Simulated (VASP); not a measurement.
Wanted: the native input for a VASP 6.6.1 run.

- Task: single point
- Functional: PBE
- Potentials or basis: VASP PAW PBE potentials, release 64 (Al, C)
- Cutoff: 600 eV
- k mesh: 6 × 6 × 4
- Occupations: gaussian, width 0.2 eV
- Spin: no spin polarisation
- Dipole correction: no
- Further INCAR settings: ALGO = Normal; EDIFF = 1e-06; NBANDS = 15

The structure of AlC lies in POSCAR:

```
AlC
1.0
    3.4955232261      0.0000000000      0.0000000000
   -1.7477616131      3.0272119133      0.0000000000
    0.0000000000      0.0000000000      4.3798573193
Al C
2 2
Direct
    0.3333333333      0.6666666667     -0.0575127884
    0.6666666667      0.3333333333      0.4424872116
    0.3333333333      0.6666666667      0.4425127784
    0.6666666667      0.3333333333      0.9425127784
```

The cell was generated, and may not be a known phase.

The input as run:

INCAR

```
SYSTEM = AlC
PREC     = Accurate       ! precision mode
ENCUT    = 600            ! plane-wave cutoff, eV
EDIFF    = 1E-6           ! SCF threshold, eV
ISMEAR   = 0              ! smearing method
SIGMA    = 0.2            ! smearing width, eV
LREAL    = .FALSE.        ! projectors in reciprocal space
LASPH    = .TRUE.         ! aspherical terms in the spheres
NELM     = 120            ! most SCF steps
ALGO     = Normal         ! electronic algorithm
ISIF     = 2              ! what is computed and relaxed
LWAVE    = .FALSE.        ! write WAVECAR
LCHARG   = .TRUE.         ! write CHGCAR
GGA      = PE             ! functional
LELF     = .TRUE.         ! ELF
LVHAR    = .TRUE.       
NBANDS   = 15             ! bands
GGA_COMPAT= .FALSE.
```

KPOINTS

```
regular mesh
0
G
  6 6 4
  0 0 0
```

Potentials or basis: VASP PAW PBE potentials, release 64 (Al, C).

Command:

```sh
$ cat potpaw_PBE.64/Al/POTCAR potpaw_PBE.64/C/POTCAR > POTCAR
$ mpirun -np 1 vasp_std > vasp.out
```

It gave:

```yaml
Pressure: -0.5 GPa
Band_gap_on_the_k_mesh: zero (bands 7 and 8 overlap by 1.94 eV)
```

It took 16 s on 1 thread of Intel Xeon 8481C, on a shared host, peak memory 0.17 GiB.
